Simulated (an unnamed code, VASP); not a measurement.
**One calculation of NbAs, two programs**

```
Nb As
1.0
    -1.75116    1.75116    5.96391
     1.75116   -1.75116    5.96391
     1.75116    1.75116   -5.96391
Nb As
2 2
Direct
  0.99925 0.99925 0.00000
  0.74925 0.24925 0.50000
  0.41675 0.41675 0.00000
  0.16675 0.66675 0.50000
```

Alike in both runs: functional r2SCAN; k mesh 11 × 11 × 11; occupations fermi-dirac, width 0.1 eV; no spin polarisation.

The unnamed code relaxed the structure, and its values are those at the end. VASP's run is a single point on that final structure, the one shown.

|  | VASP | unnamed code |
| --- | --- | --- |
| version | VASP 6.6.1 | unnamed code |
| potentials or method | VASP PAW PBE potentials, release 64 (Nb_sv, As) | PAW plane waves |
| plane-wave cutoff (eV) | 520 | 500 |
| valence electrons in the cell | 36 | 56 |

VASP gave:

| Quantity | Value |
| --- | --- |
| pressure (GPa) | -6.3 |
| rms of the force components (eV/Å) | 0.006 |

Problem. Estimate the unnamed code's values.

Solution. Pressure (GPa): -6.2; rms of the force components (eV/Å): 0.005.

VASP's potentials were made for PBE, not for r2SCAN. VASP's potentials hold 36 valence electrons a cell and the unnamed code's 56, so a difference there can come from the potentials and not from the codes. The unnamed code's warnings: stress scf threshold loose.

Time and hardware:

|  | unnamed code | VASP |
| --- | --- | --- |
| wall time | 80 s | not given |
| run on | 2 threads | 1 core |
| processor | Intel Xeon Platinum 8488C (Sapphire Rapids) | Intel Xeon Platinum 8488C (Sapphire Rapids) |
| launch command | `dft run input.yaml --threads 2 --pin off --max-ram 5632MiB --backend cpu --events-out ev --progress --plain --runs-dir out` | `mpirun -np 1 vasp_std > vasp.out` |

Each run was timed once on a shared host, so it is rough. The unnamed code's time covers its whole relaxation, of 2 steps. The unnamed code was a development build. These times show the scale of the cost.
